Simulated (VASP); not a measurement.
# B5Ru (P6/mmm) in VASP: notebook

B5Ru is run at these levels: PBE; tasks: single point.

Everything below comes from runs of VASP 6.6.1. Logs are shortened: lines on timing, memory, paths and dates and some standing lists are left out, and cuts for length are marked.

## 1. The cell of the first run

It takes space group P6/mmm (No. 191, hexagonal). Conventional cell: a = 4.113 Å, b = 4.113 Å, c = 3.399 Å, α = 90.00°, β = 90.00°, γ = 120.00°. Within 2.7 Å of B (site symmetry -6m2) lie 9 B at 2.07 to 2.37 Å and 3 Ru at 2.37 Å. Within 2.7 Å of B (site symmetry mmm) lie 8 B at 2.06 to 2.07 Å and 4 Ru at 2.67 Å. Ru (site symmetry 6/mmm) has 18 B at 2.37 to 2.67 Å within 3.1 Å.

The cell was generated, and may not be a known phase.

## 2. Single point, PBE

File INCAR:

```
SYSTEM = B5Ru
ALGO = Normal ; EDIFF = 1E-6
ENCUT = 500 ; GGA = PE
GGA_COMPAT = .FALSE. ; ISIF = 2
ISMEAR = 0 ; LASPH = .TRUE.
LCHARG = .FALSE. ; LREAL = .FALSE.
LWAVE = .FALSE. ; NBANDS = 24
NELM = 120 ; PREC = Accurate
SIGMA = 0.1
```

File KPOINTS:

```
k-points
0
G
  6 6 6
  0 0 0
```

File POSCAR:

```
B5Ru
1.0
    4.1132826100      0.0000000000      0.0000000000
   -2.0566413000      3.5622072300      0.0000000000
    0.0000000000      0.0000000000      3.3988133700
B Ru
5 1
Direct
    0.3333333300      0.6666666700      0.0000000000
    0.6666666700      0.3333333300      0.0000000000
    0.5000000000      0.0000000000      0.5000000000
    0.5000000000      0.5000000000      0.5000000000
    0.0000000000      0.5000000000      0.5000000000
    0.0000000000      0.0000000000      0.0000000000
```

Potentials or basis: VASP PAW PBE potentials, release 64 (B, Ru_pv).

Started as:

```bash
$ cat potpaw_PBE.64/B/POTCAR potpaw_PBE.64/Ru_pv/POTCAR > POTCAR
$ mpirun -np 1 vasp_std > vasp.out
```

OUTCAR:

```text
SYSTEM = B5Ru
   EDIFF = 1E-6
   ENCUT = 500
   GGA = PE
   ISIF = 2
   ISMEAR = 0
   LASPH = .TRUE.
   LREAL = .FALSE.
   NELM = 120
   PREC = Accurate

 ion  position               nearest neighbor table
   1  0.333  0.667  0.000-   3 2.07   3 2.07   5 2.07   5 2.07   4 2.07   4 2.07   6 2.37   6 2.37
                             6 2.37
   2  0.667  0.333  0.000-   3 2.07   3 2.07   5 2.07   5 2.07   4 2.07   4 2.07   6 2.37   6 2.37
                             6 2.37
   3  0.500  0.000  0.500-   4 2.06   4 2.06   5 2.06   5 2.06   1 2.07   2 2.07   1 2.07   2 2.07
                             6 2.67   6 2.67   6 2.67   6 2.67
   4  0.500  0.500  0.500-   3 2.06   3 2.06   5 2.06   5 2.06   1 2.07   2 2.07   1 2.07   2 2.07
                             6 2.67   6 2.67   6 2.67   6 2.67
   5  0.000  0.500  0.500-   3 2.06   3 2.06   4 2.06   4 2.06   1 2.07   2 2.07   1 2.07   2 2.07
                             6 2.67   6 2.67   6 2.67   6 2.67
   6  0.000  0.000  0.000-   1 2.37   2 2.37   1 2.37   2 2.37   2 2.37   1 2.37   5 2.67   5 2.67
                             5 2.67   5 2.67   4 2.67   4 2.67   4 2.67   4 2.67   3 2.67   3 2.67

  LATTYP: Found a hexagonal cell.
 ALAT       =     4.1132826100
 C/A-ratio  =     0.8263019326

  Lattice vectors:

 A1 = (   4.1132826100,   0.0000000000,   0.0000000000)
 A2 = (  -2.0566413000,   3.5622072300,   0.0000000000)
 A3 = (   0.0000000000,   0.0000000000,   3.3988133700)

Analysis of symmetry for initial positions (statically):
=====================================================================
 Subroutine PRICEL returns:
 Original cell was already a primitive cell.

 Routine SETGRP: Setting up the symmetry group for a
 hexagonal supercell.

 Subroutine GETGRP returns: Found 24 space group operations
 (whereof 24 operations were pure point group operations)
 out of a pool of 24 trial point group operations.

The static configuration has the point symmetry D_6h.

Analysis of symmetry for dynamics (positions and initial velocities):
=====================================================================
 Subroutine PRICEL returns:
 Original cell was already a primitive cell.

 Routine SETGRP: Setting up the symmetry group for a
 hexagonal supercell.

 Subroutine GETGRP returns: Found 24 space group operations
 (whereof 24 operations were pure point group operations)
 out of a pool of 24 trial point group operations.

The dynamic configuration has the point symmetry D_6h.

 Subroutine INISYM returns: Found 24 space group operations
 (whereof 24 operations are pure point group operations),
 and found     1 'primitive' translations

[... 109 lines left out ...]
   ISYM   =      2    0-nonsym 1-usesym 2-fastsym
   POTIM  = 0.5000    time-step for ionic-motion
   TEBEG  =    0.0;   TEEND  =   0.0 temperature during run
   PSTRESS=    0.0 pullay stress
   NELECT =      29.0000    total number of electrons
   NUPDOWN=      -1.0000    fix difference up-down
   EMIN   =  10.00;   EMAX   =-10.00  energy-range for DOS
   EFERMI =   0.00;   METHOD = LEGACY
   ISMEAR =     0;   SIGMA  =   0.10  broadening in eV -4-tet -1-fermi 0-gaus
   EFERMI_NEDOS =   21; number of points for ismear=-14 and -15
   IALGO  =     38    algorithm
   IMIX   =      4    mixing-type and parameters
     AMIX     =   0.40;   BMIX     =  1.00
     AMIX_MAG =   1.60;   BMIX_MAG =  1.00
  volume/ion in A,a.u.               =       8.30        56.01
  Fermi-wavevector in a.u.,A,eV,Ry     =   1.367086  2.583418 25.428254  1.868924
  Thomas-Fermi vector in A             =   2.493169
   LORBIT       =      0    0 simple, 1 ext, 2 COOP (PROOUT), +10 PAW based schemes
   GGA     = PE    functional components
   LHFCALC =     F    Hartree Fock is set to
   AEXX    =    0.0000 exact exchange contribution
   IVDW    =     0    specifies the selected vdW correction
   LEPSILON=     F    determine dielectric tensor
   LRPA    =     F    only Hartree local field effects (RPA)
 non-spin polarized calculation
 Gauss-broadening in eV      SIGMA  =   0.10
  energy-cutoff  :      500.00
  volume of cell :       49.80
 maximum number of plane-waves:      1281
 NGX is ok and might be reduce to    30

 number of electron      29.0000001 magnetization

 Free energy of the ion-electron system (eV)
  ---------------------------------------------------
  ext. energy  EPLUGINS =         0.00000000
  ---------------------------------------------------
  free energy    TOTEN  =       -36.20135343 eV

  energy without entropy =      -36.19145737  energy(sigma->0) =      -36.19640540

 E-fermi :   9.6933     XC(G=0): -12.6444

 val. band max:        9.6462361177   @ k =   0.1667   0.1667   0.1667
 cond. band min:       9.7475064898   @ k =   0.5000   0.0000   0.0000
 fundamental gap:      0.1012703721
 Fermi energy:         9.6932566061

 k-point     1 :       0.0000    0.0000    0.0000
  band No.  band energies     occupation
      1     -33.6431      2.00000
      2     -33.6431      2.00000
      3     -33.2672      2.00000
      4      -6.2706      2.00000
      5       0.4901      2.00000
      6       1.6336      2.00000
[... 637 lines left out ...]
     23      17.3045      0.00000
     24      17.9256      0.00000

 [... further k-points ...]

------------------------ aborting loop because EDIFF is reached ----------------------------------------

  FORCE on cell =-STRESS in cart. coord.  units (eV):
  Direction    XX          YY          ZZ          XY          YZ          ZX
  --------------------------------------------------------------------------------------
  -------------------------------------------------------------------------------------
  Total       -8.1160410     -8.1160410     -9.5223805     -0.0000000     -0.0000000     -0.0000000
  in kB     -261.1077518   -261.1077513   -306.3522447     -0.0000004     -0.0000000     -0.0000000
  external PRESSURE =    -276.1892492 kB  Pullay stress =       0.0000000 kB

 VOLUME and BASIS-vectors are now :
 -----------------------------------------------------------------------------
  energy-cutoff  :      500.00
  volume of cell :       49.80
      direct lattice vectors                 reciprocal lattice vectors
     4.113282610  0.000000000  0.000000000     0.243114829  0.140362412  0.000000000
    -2.056641300  3.562207230  0.000000000     0.000000000  0.280724825  0.000000000
     0.000000000  0.000000000  3.398813370     0.000000000  0.000000000  0.294220333

 POSITION                                       TOTAL-FORCE (eV/Angst)
 -----------------------------------------------------------------------------------
     -0.00000      2.37480      0.00000        -0.000000      0.000000      0.000000
      2.05664      1.18740      0.00000         0.000000     -0.000000      0.000000
      2.05664      0.00000      1.69941         0.000000      0.000000      0.000000
      1.02832      1.78110      1.69941         0.000000      0.000000      0.000000
     -1.02832      1.78110      1.69941         0.000000      0.000000      0.000000
      0.00000      0.00000      0.00000         0.000000      0.000000      0.000000
 -----------------------------------------------------------------------------------
    total drift:                               -0.000000     -0.000000     -0.000000

  FREE ENERGIE OF THE ION-ELECTRON SYSTEM (eV)
  ---------------------------------------------------
  free  energy   TOTEN  =       -36.2013534301 eV

  energy  without entropy=      -36.1914573725  energy(sigma->0) =      -36.19640540
```

stdout:

```text
POSCAR found type information on POSCAR B Ru
 POSCAR found :  2 types and       6 ions
 scaLAPACK will be used
 LDA part: xc-table for (Slater+PW92), standard interpolation
 POSCAR, INCAR and KPOINTS ok, starting setup
 FFT: planning ... GRIDC
 FFT: planning ... GRID_SOFT
 FFT: planning ... GRID
 WAVECAR not read
 entering main loop
```

Run time: 34 s. Hardware: 1 thread of Intel Xeon 8481C, shared host; peak memory 0.18 GiB.

What came out:

* Free energy: -36.2014 eV
* Pressure: -27.6 GPa
* Band gap on the k mesh: zero (an odd number of electrons rules out a gap without spin polarisation)

Levels at points of the mesh, in eV from the Fermi level:
```
           k point  band 10  band 11  band 12  band 13  band 14  band 15  band 16  band 17  band 18  band 19
(0.00, 0.00, 0.00)    -4.81    -4.81    -2.10    -2.10     0.24     0.64     0.64     0.94     1.94     1.94
(0.50, 0.00, 0.00)    -4.06    -3.85    -2.72    -2.36    -1.93     0.05     0.89     1.05     2.91     3.04
(0.00, 0.00, 0.50)    -5.77    -3.07    -2.39    -2.39    -0.90     0.81     0.81     1.62     1.62     1.79
(0.50, 0.00, 0.50)    -5.65    -3.92    -3.35    -1.53    -0.49     0.72     1.68     1.92     3.40     3.92
```

Caveat: the cell stands under tension; an odd number of electrons without spin polarisation forces a metal; a magnetic or distorted state may lie lower.

## 3. Single point, PBE

This run uses another cell than the first one, of 7.30 Å³/atom.

File INCAR:

```
PREC = Accurate
ENCUT = 500
EDIFF = 1E-6
ISMEAR = 0
SIGMA = 0.1
LREAL = F
LASPH = T
NELM = 120
ALGO = Normal
ISIF = 2
LWAVE = F
LCHARG = F
GGA = PE
NBANDS = 24
GGA_COMPAT = F
```

File KPOINTS:

```
Automatic mesh
0
Gamma
  6 6 6
```

File POSCAR:

```
B5Ru
1.0
    4.0998093881     -0.0000000029      0.0000000000
   -2.0499046916      3.5505390822      0.0000000000
    0.0000000000      0.0000000000      3.0082658341
B Ru
5 1
Direct
    0.3333333333      0.6666666667      0.0000000000
    0.6666666667      0.3333333333      0.0000000000
    0.5000000000      0.0000000000      0.5000000000
    0.5000000000      0.5000000000      0.5000000000
    0.0000000000      0.5000000000      0.5000000000
    0.0000000000      0.0000000000      0.0000000000
```

Potentials or basis: VASP PAW PBE potentials, release 64 (B, Ru_pv).

Started as:

```bash
$ cat potpaw_PBE.64/B/POTCAR potpaw_PBE.64/Ru_pv/POTCAR > POTCAR
$ mpirun -np 1 vasp_std > vasp.out
```

It took 28 s on 1 thread of Intel Xeon 8481C, shared host; peak memory 0.16 GiB.

It converged, with:

```
Free energy            : -36.9435 eV
Pressure               : -0.1 GPa
Band gap on the k mesh : zero (an odd number of electrons rules out a gap without spin polarisation)
```

Levels at points of the mesh, in eV from the Fermi level:
| k point | band 10 | band 11 | band 12 | band 13 | band 14 | band 15 | band 16 | band 17 | band 18 | band 19 |
| --- | --- | --- | --- | --- | --- | --- | --- | --- | --- | --- |
| (0.00, 0.00, 0.00) | -6.07 | -5.52 | -2.19 | -2.19 | 0.59 | 0.59 | 1.15 | 1.68 | 2.20 | 2.20 |
| (0.50, 0.00, 0.00) | -4.95 | -3.65 | -2.76 | -2.48 | -1.73 | -0.07 | 0.81 | 1.92 | 2.74 | 3.12 |
| (0.00, 0.00, 0.50) | -7.01 | -3.39 | -2.74 | -2.74 | -0.22 | 0.36 | 0.36 | 1.06 | 1.06 | 2.34 |
| (0.50, 0.00, 0.50) | -6.25 | -4.50 | -3.90 | -2.42 | 0.04 | 0.83 | 1.23 | 1.65 | 2.84 | 3.66 |

Caveat: an odd number of electrons without spin polarisation forces a metal; a magnetic or distorted state may lie lower.

The gap in the log of VASP goes by the Fermi energy; the results here count the filled bands.